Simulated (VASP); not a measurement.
# N (Im-3m) in VASP: further runs

N is run at these levels: r2SCAN; tasks: electric field gradients.

All numbers are computed with VASP 6.6.1; they aren't measurements. Logs are shortened: lines on timing, memory, paths and dates and some standing lists are left out, and cuts for length are marked.

### 1 The cell of the first run

The structure is cubic, space group Im-3m (No. 229). Conventional cell: a = 2.404 Å, b = 2.404 Å, c = 2.404 Å, α = 90.00°, β = 90.00°, γ = 90.00°. Within 2.8 Å of N (site symmetry m-3m) lie 14 N at 2.08 to 2.40 Å.

### 2 Electric field gradients, r2SCAN (functional r2scan, volume scaled by 0.96)

Input file POSCAR:

```
N
1.0
   -1.2020484604      1.2020484604      1.2020484604
    1.2020484604     -1.2020484604      1.2020484604
    1.2020484604      1.2020484604     -1.2020484604
N
1
Direct
    0.0000000000      0.0000000000      0.0000000000
```

Input file INCAR.step1:

```
SYSTEM = N
PREC = Accurate
ENCUT = 580
ISMEAR = -1
SIGMA = 0.05
LREAL = .False.
LASPH = .True.
NELM = 120
NBANDS = 8
GGA = PE
ALGO = Normal
EDIFF = 1E-5
LWAVE = .True.
LCHARG = .False.
GGA_COMPAT = .False.
```

Input file INCAR.step2:

```
SYSTEM = N
PREC = Accurate
ENCUT = 580
EDIFF = 1E-8
ISMEAR = -1
SIGMA = 0.05
LREAL = .False.
LASPH = .True.
NELM = 120
ALGO = Normal
ISIF = 2
LWAVE = .False.
LCHARG = .False.
METAGGA = R2SCAN
LMIXTAU = .True.
LEFG = .True.
NBANDS = 8
ISTART = 1
GGA_COMPAT = .False.
```

Input file KPOINTS:

```
regular mesh
0
Gamma
  16 16 16
  0 0 0
```

Potentials or basis: VASP PAW PBE potentials, release 64 (N).

Command:

```
$ cat potpaw_PBE.64/N/POTCAR > POTCAR
$ cp INCAR.step1 INCAR
$ mpirun -np 1 vasp_std > vasp.out
$ cp INCAR.step2 INCAR
$ mpirun -np 1 vasp_std > vasp.out
```

OUTCAR:

```text
SYSTEM = N
   PREC = Accurate
   ENCUT = 580
   EDIFF = 1E-8
   ISMEAR = -1
   LREAL = .False.
   LASPH = .True.
   NELM = 120
   ISIF = 2
   METAGGA = R2SCAN
   ISTART = 1

 ion  position               nearest neighbor table
   1  0.000  0.000  0.000-

  LATTYP: Found a body centered cubic cell.
 ALAT       =     2.4040969208

  Lattice vectors:

 A1 = (  -1.2020484604,   1.2020484604,   1.2020484604)
 A2 = (   1.2020484604,  -1.2020484604,   1.2020484604)
 A3 = (   1.2020484604,   1.2020484604,  -1.2020484604)

Analysis of symmetry for initial positions (statically):
=====================================================================
 Subroutine PRICEL returns:
 Original cell was already a primitive cell.

 Routine SETGRP: Setting up the symmetry group for a
 body centered cubic supercell.

 Subroutine GETGRP returns: Found 48 space group operations
 (whereof 48 operations were pure point group operations)
 out of a pool of 48 trial point group operations.

The static configuration has the point symmetry O_h .

Analysis of symmetry for dynamics (positions and initial velocities):
=====================================================================
 Subroutine PRICEL returns:
 Original cell was already a primitive cell.

 Routine SETGRP: Setting up the symmetry group for a
 body centered cubic supercell.

 Subroutine GETGRP returns: Found 48 space group operations
 (whereof 48 operations were pure point group operations)
 out of a pool of 48 trial point group operations.

The dynamic configuration has the point symmetry O_h .

 Subroutine INISYM returns: Found 48 space group operations
 (whereof 48 operations are pure point group operations),
 and found     1 'primitive' translations

----------------------------------------------------------------------------------------

                                     Primitive cell

  volume of cell :       6.9475

  direct lattice vectors                    reciprocal lattice vectors
    -1.202048460  1.202048460  1.202048460     0.000000000  0.415956608  0.415956608
     1.202048460 -1.202048460  1.202048460     0.415956608  0.000000000  0.415956608
     1.202048460  1.202048460 -1.202048460     0.415956608  0.415956608  0.000000000

  length of vectors
     2.082009007  2.082009007  2.082009007     0.588251476  0.588251476  0.588251476

  position of ions in fractional coordinates (direct lattice)
     0.000000000  0.000000000  0.000000000

  ion indices of the primitive-cell ions
   primitive index   ion index
                 1           1

----------------------------------------------------------------------------------------

 KPOINTS: regular mesh

Automatic generation of k-mesh.
 Grid dimensions read from file:
 generate k-points for:   16   16   16

 Generating k-lattice:

  Cartesian coordinates                     Fractional coordinates (reciprocal lattice)
     0.000000000  0.025997288  0.025997288     0.062500000  0.000000000  0.000000000
     0.025997288  0.000000000  0.025997288     0.000000000  0.062500000  0.000000000
     0.025997288  0.025997288  0.000000000     0.000000000  0.000000000  0.062500000

  Length of vectors
     0.036765717  0.036765717  0.036765717

  Shift w.r.t. Gamma in fractional coordinates (k-lattice)
     0.000000000  0.000000000  0.000000000

 Subroutine IBZKPT returns following result:
 ===========================================

 Found    145 irreducible k-points:

 Following reciprocal coordinates:
            Coordinates               Weight
  0.000000  0.000000  0.000000      1.000000
  0.062500  0.000000  0.000000     12.000000
  0.125000  0.000000  0.000000     12.000000
  0.187500  0.000000  0.000000     12.000000
  0.250000  0.000000  0.000000     12.000000
  0.312500  0.000000  0.000000     12.000000
[... 16 lines left out ...]
  0.187500  0.187500  0.000000     24.000000
  0.250000  0.187500  0.000000     48.000000
 [... further k-points ...]
   k-points           NKPTS =    145   k-points in BZ     NKDIM =    145   number of bands    NBANDS=      8
   number of dos      NEDOS =    301   number of ions     NIONS =      1
   total plane-waves  NPLWV =   4096
   dimension x,y,z NGX =    16 NGY =   16 NGZ =   16
   dimension x,y,z NGXF=    32 NGYF=   32 NGZF=   32
   ions per type =               1
   NGX,Y,Z   is equivalent  to a cutoff of  12.78, 12.78, 12.78 a.u.
   NGXF,Y,Z  is equivalent  to a cutoff of  25.55, 25.55, 25.55 a.u.
 SYSTEM =  N
   PREC   = accura    normal or accurate (medium, high low for compatibility)
   ISTART =      1    job   : 0-new  1-cont  2-samecut
   ICHARG =      0    charge: 1-file 2-atom 10-const
   ISPIN  =      1    spin polarized calculation?
   LNONCOLLINEAR =      F non collinear calculations
   LSORBIT =      F    spin-orbit coupling
   LASPH  =      T    aspherical Exc in radial PAW
   ENCUT  =  580.0 eV  42.63 Ry    6.53 a.u.   4.09  4.09  4.09*2*pi/ulx,y,z
   NELM   =    120;   NELMIN=  2; NELMDL=  0     # of ELM steps
   EDIFF  = 0.1E-07   stopping-criterion for ELM
   LREAL  =      F    real-space projection
   EDIFFG = 0.1E-06   stopping-criterion for IOM
   NSW    =      0    number of steps for IOM
   IBRION =     -1    ionic relax: 0-MD 1-quasi-New 2-CG
   NFREE  =      0    steps in history (QN), initial steepest desc. (CG)
   ISIF   =      2    stress and relaxation
   ISYM   =      2    0-nonsym 1-usesym 2-fastsym
   POTIM  = 0.5000    time-step for ionic-motion
   TEBEG  =    0.0;   TEEND  =   0.0 temperature during run
   PSTRESS=    0.0 pullay stress
   NELECT =       5.0000    total number of electrons
   NUPDOWN=      -1.0000    fix difference up-down
   EMIN   =  10.00;   EMAX   =-10.00  energy-range for DOS
   EFERMI =   0.00;   METHOD = LEGACY
   ISMEAR =    -1;   SIGMA  =   0.05  broadening in eV -4-tet -1-fermi 0-gaus
   EFERMI_NEDOS =   21; number of points for ismear=-14 and -15
   IALGO  =     38    algorithm
   IMIX   =      4    mixing-type and parameters
     AMIX     =   0.40;   BMIX     =  1.00
     AMIX_MAG =   1.60;   BMIX_MAG =  1.00
  volume/ion in A,a.u.               =       6.95        46.88
  Fermi-wavevector in a.u.,A,eV,Ry     =   1.467088  2.772394 29.284465  2.152347
  Thomas-Fermi vector in A             =   2.582748
   LORBIT       =      0    0 simple, 1 ext, 2 COOP (PROOUT), +10 PAW based schemes
   METAGGA = R2SCAN    functional components
   LHFCALC =     F    Hartree Fock is set to
   AEXX    =    0.0000 exact exchange contribution
   IVDW    =     0    specifies the selected vdW correction
   LEPSILON=     F    determine dielectric tensor
   LRPA    =     F    only Hartree local field effects (RPA)
 non-spin polarized calculation
  energy-cutoff  :      580.00
  volume of cell :        6.95
 maximum number of plane-waves:       236
   NGX =  9   NGY =  9   NGZ =  9

 number of electron       5.0000001 magnetization

 Free energy of the ion-electron system (eV)
  ---------------------------------------------------
  ext. energy  EPLUGINS =         0.00000000
  ---------------------------------------------------
  free energy    TOTEN  =        -4.62845306 eV

  energy without entropy =       -4.62452295  energy(sigma->0) =       -4.62648800

 E-fermi :   6.1819     XC(G=0): -13.9622

 val. band max:        6.1651856796   @ k =  -0.3125   0.3125   0.2500
 cond. band min:       6.2185428791   @ k =  -0.3750   0.4375   0.1250
 fundamental gap:      0.0533571994
 Fermi energy:         6.1818844478

 k-point     1 :       0.0000    0.0000    0.0000
  band No.  band energies     occupation
      1     -15.8752      2.00000
      2      11.2104      0.00000
      3      11.2104      0.00000
      4      11.2104      0.00000
      5      33.9359      0.00000
      6      42.1180      0.00000
      7      42.1180      0.00000
      8      42.1180      0.00000

 k-point     2 :       0.0625    0.0000    0.0000
  band No.  band energies     occupation
      1     -15.7071      2.00000
      2      10.8082      0.00000
      3      11.0460      0.00000
      4      11.1837      0.00000
      5      34.0851      0.00000
      6      40.9670      0.00000
      7      41.0494      0.00000
      8      42.6373      0.00000

 k-point     3 :       0.1250    0.0000    0.0000
  band No.  band energies     occupation
      1     -15.2051      2.00000
      2       9.6524      0.00000
      3      10.5960      0.00000
      4      11.1065      0.00000
      5      34.3634      0.00000
      6      38.1139      0.00000
      7      39.0159      0.00000
      8      44.1463      0.00000
[... 210 lines left out ...]
 k-point    23 :       0.1875    0.1875    0.0000
  band No.  band energies     occupation
      1     -11.5037      2.00000
      2       3.9142      2.00000
      3       7.2982      0.00000
      4       9.9684      0.00000
      5      32.0874      0.00000
      6      32.5800      0.00000
      7      36.7424      0.00000
      8      44.3931      0.00000

 k-point    24 :       0.2500    0.1875    0.0000
  band No.  band energies     occupation
      1     -10.0162      2.00000
      2       2.1665      2.00000
      3       6.0818      1.76210
      4       9.7115      0.00000
      5      31.1668      0.00000
      6      32.4551      0.00000
      7      36.8467      0.00000
      8      45.2439      0.00000

 [... further k-points ...]
[... 5 lines left out ...]
  --------------------------------------------------------------------------------------
  -------------------------------------------------------------------------------------
  Total        0.2657875      0.2657875      0.2657875     -0.0000000     -0.0000000      0.0000000
  in kB       61.2941733     61.2941733     61.2941733     -0.0000000     -0.0000000      0.0000000
  external PRESSURE =      61.2941733 kB  Pullay stress =       0.0000000 kB

 VOLUME and BASIS-vectors are now :
 -----------------------------------------------------------------------------
  energy-cutoff  :      580.00
  volume of cell :        6.95
      direct lattice vectors                 reciprocal lattice vectors
    -1.202048460  1.202048460  1.202048460     0.000000000  0.415956608  0.415956608
     1.202048460 -1.202048460  1.202048460     0.415956608  0.000000000  0.415956608
     1.202048460  1.202048460 -1.202048460     0.415956608  0.415956608  0.000000000

 POSITION                                       TOTAL-FORCE (eV/Angst)
 -----------------------------------------------------------------------------------
      0.00000      0.00000      0.00000        -0.000000      0.000000      0.000000
 -----------------------------------------------------------------------------------
    total drift:                                0.000000     -0.000000     -0.000000

  FREE ENERGIE OF THE ION-ELECTRON SYSTEM (eV)
  ---------------------------------------------------
  free  energy   TOTEN  =        -4.6284530596 eV

  energy  without entropy=       -4.6245229481  energy(sigma->0) =       -4.62648800

 Electric field gradients (V/A^2)
---------------------------------------------------------------------
 ion       V_xx      V_yy      V_zz      V_xy      V_xz      V_yz
---------------------------------------------------------------------
   1      -0.000    -0.000    -0.000    -0.000    -0.000    -0.000
---------------------------------------------------------------------

 Electric field gradients after diagonalization (V/A^2)
 (convention: |V_zz| > |V_xx| > |V_yy|)
----------------------------------------------------------------------
 ion       V_xx      V_yy      V_zz     asymmetry (V_yy - V_xx)/ V_zz
----------------------------------------------------------------------
   1       0.000     0.000    -0.000       0.001
----------------------------------------------------------------------

           NMR quadrupolar parameters

 Cq : quadrupolar parameter    Cq=e*Q*V_zz/h
 eta: asymmetry parameters     (V_yy - V_xx)/ V_zz
 Q  : nuclear electric quadrupole moment in mb (millibarn)
----------------------------------------------------------------------
 ion       Cq(MHz)       eta       Q (mb)
----------------------------------------------------------------------
   1      -0.000       0.001       1.000
----------------------------------------------------------------------
```

It took 24 s on 1 thread of Intel Xeon 8259CL, shared host; peak memory 0.11 GiB.

What came out:

| Item | Value |
| --- | --- |
| Free energy | -4.6285 eV |
| Pressure | 6.1 GPa |

Levels at points of the mesh, in eV from the Fermi level:
| k point | band 1 | band 2 | band 3 | band 4 | band 5 | band 6 |
| --- | --- | --- | --- | --- | --- | --- |
| (0.00, 0.00, 0.00) | -22.06 | 5.03 | 5.03 | 5.03 | 27.75 | 35.94 |
| (0.50, 0.00, 0.00) | -13.82 | -8.77 | 1.54 | 4.27 | 21.49 | 25.86 |
| (0.50, 0.50, 0.50) | -8.25 | -3.06 | -3.06 | -3.06 | 15.46 | 15.46 |

Caveat: the cell differs from its parent crystal (functional r2scan, volume scaled by 0.96); without QUAD_EFG the Cq values of the log hold for a quadrupole moment of 1 mb, not for the nuclei; the PAW data sets were made with another functional, which shifts forces and pressure a little.

### 3 Electric field gradients, r2SCAN

This run uses another cell than the first one, of 7.24 Å³/atom, 1.042 times its volume.

Input file POSCAR:

```
N
1.0
   -1.2185169242      1.2185169242      1.2185169242
    1.2185169242     -1.2185169242      1.2185169242
    1.2185169242      1.2185169242     -1.2185169242
N
1
Direct
    0.0000000000      0.0000000000      0.0000000000
```

Input file INCAR.step1:

```
  ALGO = Normal
  EDIFF = 1E-5
  ENCUT = 580
  GGA = PE
  GGA_COMPAT = False
  ISMEAR = -1
  LASPH = True
  LCHARG = False
  LREAL = False
  LWAVE = True
  NBANDS = 8
  NELM = 120
  PREC = Accurate
  SIGMA = 0.05
```

Input file INCAR.step2:

```
  ALGO = Normal
  EDIFF = 1E-8
  ENCUT = 580
  GGA_COMPAT = False
  ISIF = 2
  ISMEAR = -1
  ISTART = 1
  LASPH = True
  LCHARG = False
  LEFG = True
  LMIXTAU = True
  LREAL = False
  LWAVE = False
  METAGGA = R2SCAN
  NBANDS = 8
  NELM = 120
  PREC = Accurate
  SIGMA = 0.05
```

Input file KPOINTS:

```
k-points
0
Gamma
  16 16 16
```

Potentials or basis: VASP PAW PBE potentials, release 64 (N).

Command:

```
$ cat potpaw_PBE.64/N/POTCAR > POTCAR
$ cp INCAR.step1 INCAR
$ mpirun -np 1 vasp_std > vasp.out
$ cp INCAR.step2 INCAR
$ mpirun -np 1 vasp_std > vasp.out
```

OUTCAR:

```text
EDIFF = 1E-8
   ENCUT = 580
   ISIF = 2
   ISMEAR = -1
   ISTART = 1
   LASPH = True
   LREAL = False
   METAGGA = R2SCAN
   NELM = 120
   PREC = Accurate

 ion  position               nearest neighbor table
   1  0.000  0.000  0.000-

  LATTYP: Found a body centered cubic cell.
 ALAT       =     2.4370338484

  Lattice vectors:

 A1 = (  -1.2185169242,   1.2185169242,   1.2185169242)
[... 471 lines left out ...]
    total drift:                                0.000000     -0.000000      0.000000

  FREE ENERGIE OF THE ION-ELECTRON SYSTEM (eV)
  ---------------------------------------------------
  free  energy   TOTEN  =        -4.6316292921 eV

  energy  without entropy=       -4.6276955594  energy(sigma->0) =       -4.62966243

 Electric field gradients (V/A^2)
---------------------------------------------------------------------
 ion       V_xx      V_yy      V_zz      V_xy      V_xz      V_yz
---------------------------------------------------------------------
   1      -0.000     0.000     0.000    -0.000    -0.000    -0.000
---------------------------------------------------------------------

 Electric field gradients after diagonalization (V/A^2)
 (convention: |V_zz| > |V_xx| > |V_yy|)
----------------------------------------------------------------------
 ion       V_xx      V_yy      V_zz     asymmetry (V_yy - V_xx)/ V_zz
----------------------------------------------------------------------
   1       0.000     0.000    -0.000       0.000
----------------------------------------------------------------------

           NMR quadrupolar parameters

 Cq : quadrupolar parameter    Cq=e*Q*V_zz/h
 eta: asymmetry parameters     (V_yy - V_xx)/ V_zz
 Q  : nuclear electric quadrupole moment in mb (millibarn)
----------------------------------------------------------------------
 ion       Cq(MHz)       eta       Q (mb)
----------------------------------------------------------------------
   1      -0.000       0.000       1.000
----------------------------------------------------------------------
```

OUTCAR.step1:

```text
EDIFF = 1E-5
   ENCUT = 580
   GGA = PE
   ISMEAR = -1
   LASPH = True
[... 479 lines left out ...]

 POSITION                                       TOTAL-FORCE (eV/Angst)
 -----------------------------------------------------------------------------------
      0.00000      0.00000      0.00000         0.000000      0.000000      0.000000
 -----------------------------------------------------------------------------------
    total drift:                                0.000000     -0.000000      0.000000

  FREE ENERGIE OF THE ION-ELECTRON SYSTEM (eV)
  ---------------------------------------------------
  free  energy   TOTEN  =        -4.0688253634 eV

  energy  without entropy=       -4.0646446291  energy(sigma->0) =       -4.06673500
```

Run time: 71 s. Hardware: 1 thread of Intel Xeon 8259CL, shared host; peak memory 0.12 GiB.

What came out:

* Free energy: -4.6316 eV
* Pressure: -2.8 GPa

Caveat: without QUAD_EFG the Cq values of the log hold for a quadrupole moment of 1 mb, not for the nuclei; the PAW data sets were made with another functional, which shifts forces and pressure a little.
